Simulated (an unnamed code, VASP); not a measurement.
Hf in VASP and in the unnamed code

```
Hf
1.0
     3.51580    0.00000    0.00000
    -1.75790    2.63424    0.00000
     0.00000    0.00000    4.62151
Hf
2
Direct
  0.33333 0.66667 0.25000
  0.66667 0.33333 0.75000
```

Change from the starting cell: strain +e along x and -e along y +0.0750, strain +e along z and -e/2 along x and y -0.0750.

Alike in both runs: task single point; functional PBEsol; k mesh 18 × 18 × 10; occupations gaussian, width 0.15 eV; no spin polarisation.

|  | VASP | unnamed code |
| --- | --- | --- |
| version | VASP 6.6.1 | unnamed code |
| potentials or method | VASP PAW PBE potentials, release 64 (Hf_pv) | scalar-relativistic, plane waves, PAW |
| plane-wave cutoff (eV) | 520 | 420 |
| valence electrons in the cell | 20 | 52 |

VASP gave:

```
gap on the k mesh at the Fermi level (eV)                     : none
pressure (GPa)                                                : 1.4
traceless stress, the component that is largest in VASP (GPa) : -6.11
rms of the force components (eV/Å)                            : 0.363
```

Problem. Which values does the unnamed code return?

Solution. gap on the k mesh at the Fermi level (eV): none; pressure (GPa): 1.7; traceless stress, the component that is largest in VASP (GPa): -6.09; rms of the force components (eV/Å): 0.367.

VASP's potentials were made for PBE, not for PBEsol. Atom by atom the forces differ by 0.004 eV/Å (rms over components). A gap of «none» marks a metal or a gap that the smearing closes. With one functional, cell and mesh, what is left measures potentials, basis and numerics. VASP's potentials hold 20 valence electrons a cell and the unnamed code's 52, so a difference there can come from the potentials and not from the codes.

Spin-orbit coupling is off throughout.

How long it took:

|  | VASP | unnamed code |
| --- | --- | --- |
| wall time | not given | 59 s |
| run on | 1 core | 1 thread |
| processor | Intel Xeon Platinum 8375C (Ice Lake) | Arm Neoverse N1 |
| launch command | `mpirun -np 1 vasp_std > vasp.out` | `dft run input.yaml --threads 1 --pin off --max-ram 2048MiB --backend cpu --events-out ev --progress --plain --runs-dir out` |

Each time is that of a single run on a host shared with other jobs, which can slow it. A time includes anything else that the run computed. The unnamed code was a development build. These times show the scale of the cost.
